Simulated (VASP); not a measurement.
# ZrPS: single point with PBE

The system is ZrPS.

```
P S Zr
1.0
     3.63955    0.00000    0.00000
     0.00000    3.63955    0.00000
     0.00000    0.00000    8.27358
P S Zr
2 2 2
Direct
  0.00000 0.00000 0.00000
  0.50000 0.50000 0.00000
  0.00000 0.50000 0.62200
  0.50000 0.00000 0.37800
  0.00000 0.50000 0.27100
  0.50000 0.00000 0.72900
```

```json
{"Program": "VASP 6.6.1", "Task": "single point", "Functional": "PBE", "Potentials or basis": "VASP PAW PBE potentials, release 64 (P, S, Zr_sv)", "Cutoff": "500 eV", "k mesh": "7 × 7 × 3", "Occupations": "methfessel-paxton, width 0.059 eV", "Spin": "no spin polarisation", "Dipole correction": "no", "Further INCAR settings": "ALGO = Normal; EDIFF = 1e-06; NBANDS = 32"}
```

```
Pressure               : -8.2 GPa
Largest force          : 1.582 eV/Å
Band gap on the k mesh : zero (bands 23 and 24 overlap by 1.49 eV)
```

Forces on the atoms (eV/Å):
```
P    0.000  0.000  0.000
P    0.000  0.000  0.000
S    0.000  0.000  0.043
S    0.000  0.000 -0.043
Zr   0.000  0.000 -1.582
Zr   0.000  0.000  1.582
```

Stress tensor (GPa, compression positive):
```
 -5.54   0.00   0.00
  0.00  -5.54   0.00
  0.00   0.00 -13.62
```

Levels at points of the mesh, in eV from the Fermi level:
```tsv
k point	band 19	band 20	band 21	band 22	band 23	band 24	band 25	band 26	band 27	band 28
(0.00, 0.00, 0.00)	-3.00	-2.70	-2.70	-2.30	-1.76	-0.30	0.45	0.45	0.52	0.71
```

Wall time 52 s on 1 thread of Intel Xeon 8481C (shared host), peak memory 0.23 GiB.

Caveat: the stress differs along the axes, from -14 to -6 GPa; forces of over 1 eV/Å act on the atoms, so gaps and moduli don't describe the material at rest.
